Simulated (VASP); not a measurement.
Set up this calculation in VASP 6.6.1, as the native input.

- Task: single point
- Functional: PBEsol
- Potentials or basis: VASP PAW PBE potentials, release 64 (C, O)
- Cutoff: 520 eV
- k mesh: 4 × 4 × 4
- Occupations: gaussian, width 0.1 eV
- Spin: no spin polarisation
- Dipole correction: no
- Further INCAR settings: ALGO = Normal; EDIFF = 1e-06; NBANDS = 44

The structure of CO2 lies in POSCAR:

```
CO2
1.0
    5.1038401748      0.0000000000      0.0000000000
    0.0000000000      5.1038401748      0.0000000000
    0.0000000000      0.0000000000      5.1038401748
C O
4 8
Direct
    0.0000000000      0.0000000000      0.0000000000
    0.5000000000      0.0000000000      0.5000000000
    0.5000000000      0.5000000000      0.0000000000
    0.0000000000      0.5000000000      0.5000000000
    0.1315935471      0.1315935471      0.1315935471
    0.3684064529      0.8684064529      0.6315935471
    0.6315935471      0.3684064529      0.8684064529
    0.8684064529      0.6315935471      0.3684064529
    0.8684064529      0.8684064529      0.8684064529
    0.6315935471      0.1315935471      0.3684064529
    0.3684064529      0.6315935471      0.1315935471
    0.1315935471      0.3684064529      0.6315935471
```

These files were run (other wordings do the same):

INCAR

```
PREC = Accurate ; ENCUT = 520
EDIFF = 1E-6 ; ISMEAR = 0
SIGMA = 0.1 ; LREAL = F
LASPH = T ; NELM = 100
ALGO = Normal ; ISIF = 2
LWAVE = F ; LCHARG = F
GGA = PS ; NBANDS = 44
```

KPOINTS

```
Automatic mesh
0
Gamma
  4 4 4
```

Potentials or basis: VASP PAW PBE potentials, release 64 (C, O).

Launch:

```bash
$ cat potpaw_PBE.64/C/POTCAR potpaw_PBE.64/O/POTCAR > POTCAR
$ mpirun -np 1 vasp_std > vasp.out
```

Results of the run:

The pressure is 8.1 GPa. The largest force is 0.723 eV/Å and the band gap on the k mesh is 7.07 eV.

Caveat: the cell stands under pressure; this functional lacks dispersion, which holds the molecules together, so the pressure and a relaxed volume are unreliable; the PAW data sets were made with another functional, which shifts forces and pressure a little.

Wall time 2 min on 1 thread of Oxide Virtual Turin-like Processor, on a shared host, peak memory 0.21 GiB.
